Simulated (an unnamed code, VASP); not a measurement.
# Two plane-wave programs on AlN

The input INCAR:

```
SYSTEM = AlN
PREC = Accurate ; ENCUT = 520
EDIFF = 1E-8 ; ISMEAR = -1
SIGMA = 0.02 ; LREAL = .False.
LASPH = .True. ; NELM = 120
ALGO = Normal ; ISIF = 2
LWAVE = .False. ; LCHARG = .False.
GGA = PS ; LEFG = .True.
NBANDS = 16 ; GGA_COMPAT = .False.
```

KPOINTS

```
Automatic mesh
0
Gamma
  11 11 6
  0 0 0
```

POSCAR

```
AlN
1.0
    3.1732221946      0.0000000000      0.0000000000
   -1.5866110973      2.7480910324      0.0000000000
    0.0000000000      0.0000000000      4.9780000000
Al N
2 2
Direct
    0.3333333333      0.6666666667      0.0000000000
    0.6666666667      0.3333333333      0.5000000000
    0.3333333333      0.6666666667      0.3850000000
    0.6666666667      0.3333333333      0.8850000000
```

Input for the unnamed code:

```yaml
crystal:
  lattice:
    - [3.1732221946, 0.0, 0.0]
    - [-1.5866110973, 2.7480910324, 0.0]
    - [0.0, 0.0, 4.978]
  atoms:
    - { symbol: Al, position: [0.3333333333, 0.6666666667, 0.0] }
    - { symbol: Al, position: [0.6666666667, 0.3333333333, 0.5] }
    - { symbol: "N", position: [0.3333333333, 0.6666666667, 0.385] }
    - { symbol: "N", position: [0.6666666667, 0.3333333333, 0.885] }
kpoints:
  mp_grid: { grid: [11, 11, 6] }
scf:
  occupations: { method: fermi_dirac, width: 0.02 }
hamiltonian:
  xc: pbesol
  pseudopotentials: { kind: paw }
output:
  forces: true
  stress: true
  eigenvalues: true
  efg: { contact_densities: true }
```

Change from the starting cell: equal xx and yy strain of +2 %, PAW files.

Alike in both runs: task electric field gradients; functional PBEsol; k mesh 11 × 11 × 6; occupations fermi-dirac, width 0.02 eV; no spin polarisation.

|  | VASP | unnamed code |
| --- | --- | --- |
| version | VASP 6.6.1 | unnamed code |
| potentials or method | VASP PAW PBE potentials, release 64 (Al, N) | PAW with the unnamed code's default frozen-core files, scalar-relativistic |
| plane-wave cutoff (eV) | 520 | 420 |
| valence electrons in the cell | 16 | 16 |

|  | VASP | unnamed code | unnamed code less VASP |
| --- | --- | --- | --- |
| gap on the k mesh at the Fermi level (eV) | 3.70 | 3.69 | -0.014 |
| pressure (GPa) | -7.2 | -7.1 | +0.07 |
| traceless stress, the component that is largest in VASP (GPa) | 3.90 | 3.85 | -0.049 |
| rms of the force components (eV/Å) | 0.013 | 0.011 | -0.0013 |
| size of Vzz on the site where it differs most (V/Å²) | 3.4 | 3.5 | +0.10 |

VASP's potentials were made for PBE, not for PBEsol. Atom by atom the forces differ by 0.001 eV/Å (rms over components).

Cost of the runs:

- unnamed code: 3.6 s of wall time on 1 thread of an Arm Neoverse V2, started by `dft run input.yaml --threads 1 --pin off --max-ram 6144MiB --backend cpu --events-out ev --progress --plain --runs-dir out`.

Each time is that of a single run on a host shared with other jobs, which can slow it. A run may also have computed things that aren't shown. The unnamed code was a development build. These times show the scale of the cost.
